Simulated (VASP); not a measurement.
Input of a VASP 6.6.1 run:

File INCAR:

```
SYSTEM = Al8H
PREC = Accurate
ENCUT = 520
EDIFF = 1E-7
ISMEAR = 0
SIGMA = 0.1
LREAL = Auto
LASPH = .TRUE.
NELM = 100
ALGO = Normal
ISIF = 2
LWAVE = .FALSE.
LCHARG = .FALSE.
LDIPOL = .TRUE.
IDIPOL = 3
DIPOL = 0.5 0.5 0.291
GGA = PE
NBANDS = 40
```

The input KPOINTS:

```
Automatic mesh
0
G
  5 4 1
  0 0 0
```

Contents of POSCAR:

```
Al8H
1.0
    5.7135165837      0.0000000000      0.0000000000
    0.0000000000      8.0801326415      0.0000000000
    0.0000000000      0.0000000000     22.2432786975
Al H
16 2
Direct
    0.2500000000      0.2500000000      0.1798296040
    0.2500000000      0.7500000000      0.1798296040
    0.7500000000      0.2500000000      0.1798296040
    0.7500000000      0.7500000000      0.1798296040
    0.0000000000      0.0000000000      0.2440458181
    0.0000000000      0.5000000000      0.2440458181
    0.5000000000      0.0000000000      0.2440458181
    0.5000000000      0.5000000000      0.2440458181
    0.2500000000      0.2500000000      0.3102598702
    0.2500000000      0.7500000000      0.3102598702
    0.7500000000      0.2500000000      0.3102598702
    0.7500000000      0.7500000000      0.3102598702
    0.0000000000      0.0000000000      0.3705963860
    0.0000000000      0.5000000000      0.3705963860
    0.5000000000      0.0000000000      0.3705963860
    0.5000000000      0.5000000000      0.3705963860
    0.7500000000     -0.1383021851      0.4052135847
    0.7500000000      0.1383021851      0.4052135847
```

Potentials or basis: VASP PAW PBE potentials, release 64 (Al, H).

Command:

```bash
$ cat potpaw_PBE.64/Al/POTCAR potpaw_PBE.64/H/POTCAR > POTCAR
$ mpirun -np 1 vasp_std > vasp.out
```

**Question.** What does it give for the band gap on the k mesh?

**Answer.** Zero (bands 25 and 26 overlap by 0.40 eV).

**Question.** What does it give for the largest force?

**Answer.** 0.660 eV/Å.

Forces on the atoms (eV/Å):
```
Al   0.000 -0.039  0.289
Al   0.000  0.039  0.289
Al   0.000 -0.006  0.200
Al   0.000  0.006  0.200
Al   0.108  0.000 -0.125
Al  -0.017  0.000 -0.302
Al  -0.108  0.000 -0.125
Al   0.017  0.000 -0.302
Al   0.000  0.019 -0.016
Al   0.000 -0.019 -0.016
Al   0.000  0.140  0.042
Al   0.000 -0.140  0.042
Al  -0.040  0.000  0.563
Al  -0.084  0.000 -0.022
Al   0.040  0.000  0.563
Al   0.084  0.000 -0.022
H    0.000  0.202 -0.628
H    0.000 -0.202 -0.628
```

Run time: the PBE single point behind this (18 atoms in its input) needed 17 min (wall time) on one MPI rank of Intel Xeon Platinum 8375C (Ice Lake). The host was shared, so the time is rough.
